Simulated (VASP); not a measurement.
Mg, 1 atom in the cell. The structure is cubic, space group Fm-3m (No. 225). Conventional cell: a = 4.492 Å, b = 4.492 Å, c = 4.492 Å, α = 90.00°, β = 90.00°, γ = 90.00°. Mg (site symmetry m-3m) has 12 Mg at 3.18 Å within 4.2 Å. This isn't the form of Mg at room conditions, which is hcp.

| Quantity | Value |
| --- | --- |
| Program | VASP 6.6.1 |
| Task | single point |
| Functional | PBEsol |
| Potentials or basis | VASP PAW PBE potentials, release 64 (Mg) |
| Cutoff | 600 eV |
| k mesh | 7 × 7 × 7 |
| Occupations | methfessel-paxton, width 0.1 eV |
| Spin | no spin polarisation |
| Dipole correction | no |
| Further INCAR settings | ALGO = Normal; EDIFF = 1e-06; NBANDS = 7 |

Potentials or basis: VASP PAW PBE potentials, release 64 (Mg).

Run with:

```sh
$ cat potpaw_PBE.64/Mg/POTCAR > POTCAR
$ mpirun -np 1 vasp_std > vasp.out
```

Hardware: 1 thread of Intel(R) Xeon(R) Platinum 8375C CPU @ 2.90GHz (Ice Lake) (shared host).

Question: How long does it take, and how much memory?

Answer: It took 4 s on 1 thread of Intel(R) Xeon(R) Platinum 8375C CPU @ 2.90GHz (Ice Lake) (shared host), peak memory 0.15 GiB. Counts: scf iterations 9, k points 20.
